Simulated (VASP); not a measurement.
# RbAg3 (Pm-3m) in VASP: notebook

The runs below take RbAg3 through relaxation of cell and atoms, single point, with LDA.

Program: VASP 6.6.1. These are calculated values, not measurements. Logs are shortened: lines on timing, memory, paths and dates and some standing lists are left out, and cuts for length are marked.

## Step 1: The cell of the first run

The structure is cubic, space group Pm-3m (No. 221). Conventional cell: a = 4.980 Å, b = 4.980 Å, c = 4.980 Å, α = 90.00°, β = 90.00°, γ = 90.00°. Within 4.6 Å of Rb (site symmetry m-3m) lie 12 Ag at 3.52 Å. Within 4.6 Å of Ag (site symmetry 4/mmm) lie 4 Rb at 3.52 Å and 8 Ag at 3.52 Å.

## Step 2: Relaxation of cell and atoms, LDA

File INCAR:

```
SYSTEM = RbAg3
PREC     = Accurate       ! precision mode
ENCUT    = 500            ! plane-wave cutoff, eV
EDIFF    = 1E-7           ! SCF threshold, eV
ISMEAR   = -1             ! smearing method
SIGMA    = 0.1            ! smearing width, eV
LREAL    = .FALSE.        ! projectors in reciprocal space
LASPH    = .TRUE.         ! aspherical terms in the spheres
NELM     = 120            ! most SCF steps
ALGO     = Normal         ! electronic algorithm
ISIF     = 3              ! what is computed and relaxed
LWAVE    = .FALSE.        ! write WAVECAR
LCHARG   = .FALSE.        ! write CHGCAR
IBRION   = 2              ! ionic algorithm
NSW      = 60             ! ionic steps
EDIFFG   = -0.01          ! ionic threshold
GGA_COMPAT= .FALSE.      
NELMIN   = 4
```

File KPOINTS:

```
Automatic mesh
0
G
  4 4 4
  0 0 0
```

File POSCAR:

```
RbAg3
1.0
    4.9800000000      0.0000000000      0.0000000000
    0.0000000000      4.9800000000      0.0000000000
    0.0000000000      0.0000000000      4.9800000000
Rb Ag
1 3
Direct
    0.0000000000      0.0000000000      0.0000000000
    0.0000000000      0.5000000000      0.5000000000
    0.5000000000      0.0000000000      0.5000000000
    0.5000000000      0.5000000000      0.0000000000
```

Potentials or basis: VASP PAW LDA potentials, release 64 (Rb_sv, Ag).

Command:

```console
cat potpaw_LDA.64/Rb_sv/POTCAR potpaw_LDA.64/Ag/POTCAR > POTCAR
mpirun -np 1 vasp_std > vasp.out
```

OUTCAR:

```text
SYSTEM = RbAg3
   PREC = Accurate
   ENCUT = 500
   EDIFF = 1E-7
   ISMEAR = -1
   LREAL = .FALSE.
   LASPH = .TRUE.
   NELM = 120
   ISIF = 3
   IBRION = 2
   NSW = 60
   EDIFFG = -0.01
   NELMIN = 4

 ion  position               nearest neighbor table
   1  0.000  0.000  0.000-   2 3.52   3 3.52   4 3.52   2 3.52   3 3.52   2 3.52   4 3.52   2 3.52
                             3 3.52   4 3.52   3 3.52   4 3.52
   2  0.000  0.500  0.500-   1 3.52   3 3.52   4 3.52   1 3.52   4 3.52   1 3.52   3 3.52   1 3.52
                             3 3.52   4 3.52   4 3.52   3 3.52
   3  0.500  0.000  0.500-   1 3.52   2 3.52   4 3.52   1 3.52   4 3.52   2 3.52   4 3.52   4 3.52
                             1 3.52   2 3.52   1 3.52   2 3.52
   4  0.500  0.500  0.000-   1 3.52   2 3.52   3 3.52   2 3.52   3 3.52   1 3.52   3 3.52   3 3.52
                             1 3.52   2 3.52   2 3.52   1 3.52

  LATTYP: Found a simple cubic cell.
 ALAT       =     4.9800000000

  Lattice vectors:

 A1 = (   4.9800000000,   0.0000000000,   0.0000000000)
 A2 = (   0.0000000000,   4.9800000000,   0.0000000000)
 A3 = (   0.0000000000,   0.0000000000,   4.9800000000)

Analysis of symmetry for initial positions (statically):
=====================================================================
 Subroutine PRICEL returns:
 Original cell was already a primitive cell.

 Routine SETGRP: Setting up the symmetry group for a
 simple cubic supercell.

 Subroutine GETGRP returns: Found 48 space group operations
 (whereof 48 operations were pure point group operations)
 out of a pool of 48 trial point group operations.

The static configuration has the point symmetry O_h .

Analysis of symmetry for dynamics (positions and initial velocities):
=====================================================================
 Subroutine PRICEL returns:
 Original cell was already a primitive cell.

 Routine SETGRP: Setting up the symmetry group for a
 simple cubic supercell.

 Subroutine GETGRP returns: Found 48 space group operations
 (whereof 48 operations were pure point group operations)
 out of a pool of 48 trial point group operations.

The dynamic configuration has the point symmetry O_h .

 Subroutine INISYM returns: Found 48 space group operations
 (whereof 48 operations are pure point group operations),
 and found     1 'primitive' translations

----------------------------------------------------------------------------------------

                                     Primitive cell

  volume of cell :     123.5060

  direct lattice vectors                    reciprocal lattice vectors
     4.980000000  0.000000000  0.000000000     0.200803213  0.000000000  0.000000000
     0.000000000  4.980000000  0.000000000     0.000000000  0.200803213  0.000000000
     0.000000000  0.000000000  4.980000000     0.000000000  0.000000000  0.200803213

  length of vectors
     4.980000000  4.980000000  4.980000000     0.200803213  0.200803213  0.200803213

  position of ions in fractional coordinates (direct lattice)
     0.000000000  0.000000000  0.000000000
     0.000000000  0.500000000  0.500000000
     0.500000000  0.000000000  0.500000000
     0.500000000  0.500000000  0.000000000

  ion indices of the primitive-cell ions
   primitive index   ion index
                 1           1
                 2           2
                 3           3
                 4           4

----------------------------------------------------------------------------------------

 KPOINTS: Automatic mesh

Automatic generation of k-mesh.
 Grid dimensions read from file:
 generate k-points for:    4    4    4

 Generating k-lattice:

  Cartesian coordinates                     Fractional coordinates (reciprocal lattice)
     0.050200803  0.000000000  0.000000000     0.250000000  0.000000000  0.000000000
     0.000000000  0.050200803  0.000000000     0.000000000  0.250000000  0.000000000
     0.000000000  0.000000000  0.050200803     0.000000000  0.000000000  0.250000000

  Length of vectors
     0.050200803  0.050200803  0.050200803

  Shift w.r.t. Gamma in fractional coordinates (k-lattice)
     0.000000000  0.000000000  0.000000000

 Subroutine IBZKPT returns following result:
 ===========================================

 Found     10 irreducible k-points:

 Following reciprocal coordinates:
            Coordinates               Weight
  0.000000  0.000000  0.000000      1.000000
  0.250000  0.000000  0.000000      6.000000
  0.500000  0.000000  0.000000      3.000000
  0.250000  0.250000  0.000000     12.000000
  0.500000  0.250000  0.000000     12.000000
  0.500000  0.500000  0.000000      3.000000
  0.250000  0.250000  0.250000      8.000000
  0.500000  0.250000  0.250000     12.000000
  0.500000  0.500000  0.250000      6.000000
  0.500000  0.500000  0.500000      1.000000
   k-points           NKPTS =     10   k-points in BZ     NKDIM =     10   number of bands    NBANDS=     25
   number of dos      NEDOS =    301   number of ions     NIONS =      4
   total plane-waves  NPLWV =  46656
   dimension x,y,z NGX =    36 NGY =   36 NGZ =   36
   dimension x,y,z NGXF=    72 NGYF=   72 NGZF=   72
   ions per type =               1   3
   NGX,Y,Z   is equivalent  to a cutoff of  12.02, 12.02, 12.02 a.u.
   NGXF,Y,Z  is equivalent  to a cutoff of  24.04, 24.04, 24.04 a.u.
 SYSTEM =  RbAg3
   PREC   = accura    normal or accurate (medium, high low for compatibility)
   ISTART =      0    job   : 0-new  1-cont  2-samecut
   ICHARG =      2    charge: 1-file 2-atom 10-const
   ISPIN  =      1    spin polarized calculation?
   LNONCOLLINEAR =      F non collinear calculations
   LSORBIT =      F    spin-orbit coupling
   LASPH  =      T    aspherical Exc in radial PAW
   ENCUT  =  500.0 eV  36.75 Ry    6.06 a.u.   9.08  9.08  9.08*2*pi/ulx,y,z
   NELM   =    120;   NELMIN=  4; NELMDL= -5     # of ELM steps
   EDIFF  = 0.1E-06   stopping-criterion for ELM
   LREAL  =      F    real-space projection
   EDIFFG = -.1E-01   stopping-criterion for IOM
   NSW    =     60    number of steps for IOM
   IBRION =      2    ionic relax: 0-MD 1-quasi-New 2-CG
   NFREE  =      1    steps in history (QN), initial steepest desc. (CG)
   ISIF   =      3    stress and relaxation
   ISYM   =      2    0-nonsym 1-usesym 2-fastsym
   POTIM  = 0.5000    time-step for ionic-motion
   TEBEG  =    0.0;   TEEND  =   0.0 temperature during run
   PSTRESS=    0.0 pullay stress
   NELECT =      42.0000    total number of electrons
   NUPDOWN=      -1.0000    fix difference up-down
   EMIN   =  10.00;   EMAX   =-10.00  energy-range for DOS
   EFERMI =   0.00;   METHOD = LEGACY
   ISMEAR =    -1;   SIGMA  =   0.10  broadening in eV -4-tet -1-fermi 0-gaus
   EFERMI_NEDOS =   21; number of points for ismear=-14 and -15
   IALGO  =     38    algorithm
   IMIX   =      4    mixing-type and parameters
     AMIX     =   0.40;   BMIX     =  1.00
     AMIX_MAG =   1.60;   BMIX_MAG =  1.00
  volume/ion in A,a.u.               =      30.88       208.36
  Fermi-wavevector in a.u.,A,eV,Ry     =   1.142690  2.159372 17.765690  1.305741
  Thomas-Fermi vector in A             =   2.279388
   LORBIT       =      0    0 simple, 1 ext, 2 COOP (PROOUT), +10 PAW based schemes
   GGA     = CA    functional components
   LHFCALC =     F    Hartree Fock is set to
   AEXX    =    0.0000 exact exchange contribution
   IVDW    =     0    specifies the selected vdW correction
   LEPSILON=     F    determine dielectric tensor
   LRPA    =     F    only Hartree local field effects (RPA)
 conjugate gradient relaxation of ions
 non-spin polarized calculation
  energy-cutoff  :      500.00
  volume of cell :      123.51
 maximum number of plane-waves:      3178
   NGX = 19   NGY = 19   NGZ = 19

--------------------------------------- Ionic step        1  -------------------------------------------

 number of electron      42.0000036 magnetization

 Free energy of the ion-electron system (eV)
  ---------------------------------------------------
  ext. energy  EPLUGINS =         0.00000000
  ---------------------------------------------------
  free energy    TOTEN  =        -9.19122456 eV

  energy without entropy =       -9.10410909  energy(sigma->0) =       -9.14766682

 E-fermi :   2.4267     XC(G=0):  -9.3533

 val. band max:        2.4076627571   @ k =   0.2500   0.2500   0.0000
 cond. band min:       2.4564309667   @ k =   0.2500   0.2500   0.0000
 fundamental gap:      0.0487682096
 Fermi energy:         2.4266961252

 k-point     1 :       0.0000    0.0000    0.0000
  band No.  band energies     occupation
      1     -24.3325      2.00000
      2      -8.5645      2.00000
      3      -8.5645      2.00000
      4      -8.5645      2.00000
      5      -2.0138      2.00000
      6      -1.8117      2.00000
[... 692 lines left out ...]
 POSITION                                       TOTAL-FORCE (eV/Angst)
 -----------------------------------------------------------------------------------
      0.00000      0.00000      0.00000         0.000000      0.000000      0.000000
     -0.00000      2.19420      2.19420        -0.000000      0.000000      0.000000
      2.19420     -0.00000      2.19420        -0.000000     -0.000000      0.000000
      2.19420      2.19420      0.00000         0.000000      0.000000      0.000000
 -----------------------------------------------------------------------------------
    total drift:                                0.000000      0.000000      0.000000

  FREE ENERGIE OF THE ION-ELECTRON SYSTEM (eV)
  ---------------------------------------------------
  free  energy   TOTEN  =       -10.2860358770 eV

  energy  without entropy=      -10.2230375259  energy(sigma->0) =      -10.25453670

--------------------------------------- Ionic step        5  -------------------------------------------

 number of electron      42.0000012 magnetization

 Free energy of the ion-electron system (eV)
  ---------------------------------------------------
  ext. energy  EPLUGINS =         0.00000000
  ---------------------------------------------------
  free energy    TOTEN  =       -10.28813662 eV

  energy without entropy =      -10.22568561  energy(sigma->0) =      -10.25691112

 E-fermi :   5.7056     XC(G=0): -11.1714

 val. band max:        5.6483121760   @ k =   0.5000   0.5000   0.2500
 cond. band min:       5.8452742545   @ k =   0.2500   0.2500   0.0000
 fundamental gap:      0.1969620784
 Fermi energy:         5.7056150202

 k-point     1 :       0.0000    0.0000    0.0000
  band No.  band energies     occupation
      1     -21.3037      2.00000
      2      -5.6557      2.00000
      3      -5.6557      2.00000
      4      -5.6557      2.00000
      5      -0.6080      2.00000
      6      -0.0226      2.00000
[... 291 lines left out ...]
 POSITION                                       TOTAL-FORCE (eV/Angst)
 -----------------------------------------------------------------------------------
      0.00000      0.00000      0.00000         0.000000      0.000000      0.000000
     -0.00000      2.20382      2.20382        -0.000000      0.000000      0.000000
      2.20382     -0.00000      2.20382        -0.000000     -0.000000      0.000000
      2.20382      2.20382      0.00000         0.000000      0.000000      0.000000
 -----------------------------------------------------------------------------------
    total drift:                                0.000000      0.000000      0.000000

  FREE ENERGIE OF THE ION-ELECTRON SYSTEM (eV)
  ---------------------------------------------------
  free  energy   TOTEN  =       -10.2881366216 eV

  energy  without entropy=      -10.2256856149  energy(sigma->0) =      -10.25691112

 reached required accuracy - stopping structural energy minimisation
```

It took 98 s on 1 thread of Intel Xeon (Emerald Rapids), shared host; peak memory 0.19 GiB.

What came out:

* Free energy: -10.2881 eV
* Relaxed volume: 21.41 Å³/atom
* Relaxed cell: a = 4.408 Å, b = 4.408 Å, c = 4.408 Å, α = 90.00°, β = 90.00°, γ = 90.00°
* Space group after relaxing (to 0.1 Å): Pm-3m (No. 221)
* Energy gained by relaxing: 274.2 meV/atom
* Ionic steps: 5
* Pressure after relaxing: 0.0 GPa
* Band gap on the k mesh: zero (bands 21 and 22 overlap by 2.56 eV)

Step by step:
```csv
step,energy change (eV),largest force (eV/Å),pressure (GPa),volume (Å³)
1,0.0000,0.0000,-6.13,123.51
2,-0.7269,0.0000,-5.22,103.58
3,-1.0907,0.0000,-1.02,87.49
4,-1.0948,0.0000,0.64,84.51
5,-1.0969,0.0000,-0.03,85.63
```

Final structure:
```
CELL_PARAMETERS angstrom
4.40763 0.00000 0.00000
0.00000 4.40763 0.00000
0.00000 0.00000 4.40763
ATOMIC_POSITIONS crystal
Rb 0.00000 0.00000 0.00000
Ag 0.00000 0.50000 0.50000
Ag 0.50000 0.00000 0.50000
Ag 0.50000 0.50000 0.00000
```

Caveat: the volume moved by over 15 % at a fixed basis, so the end points are rough.

## Step 3: Single point, LDA

This run uses another cell than the first one, of 20.86 Å³/atom.

File INCAR:

```
  ALGO = Normal
  EDIFF = 1E-6
  ENCUT = 500
  GGA = CA
  GGA_COMPAT = F
  ISIF = 2
  ISMEAR = -1
  LASPH = T
  LCHARG = F
  LREAL = F
  LWAVE = F
  NBANDS = 29
  NELM = 120
  PREC = Accurate
  SIGMA = 0.1
```

File KPOINTS:

```
k-points
0
Gamma
  5 5 5
```

File POSCAR:

```
RbAg3
1.0
    4.3698353177      0.0000000000      0.0000000000
    0.0000000000      4.3698353177      0.0000000000
    0.0000000000      0.0000000000      4.3698353177
Rb Ag
1 3
Direct
    0.0000000000      0.0000000000      0.0000000000
    0.0000000000      0.5000000000      0.5000000000
    0.5000000000      0.0000000000      0.5000000000
    0.5000000000      0.5000000000      0.0000000000
```

Potentials or basis: VASP PAW LDA potentials, release 64 (Rb_sv, Ag).

Command:

```console
cat potpaw_LDA.64/Rb_sv/POTCAR potpaw_LDA.64/Ag/POTCAR > POTCAR
mpirun -np 1 vasp_std > vasp.out
```

Wall time 14 s (1 thread of Intel Xeon (Emerald Rapids), shared host); peak memory 0.16 GiB.

The run converged. Its results:

```yaml
Free_energy: -10.3996 eV
Pressure: 1.6 GPa
Band_gap_on_the_k_mesh: zero (bands 21 and 22 overlap by 2.53 eV)
```

Levels at points of the mesh, in eV from the Fermi level:
```csv
k point,band 19,band 20,band 21,band 22,band 23,band 24
"(0.00, 0.00, 0.00)",-3.64,-3.64,2.32,2.32,2.39,2.39
```

The gap in the log of VASP goes by the Fermi energy; the results here count the filled bands.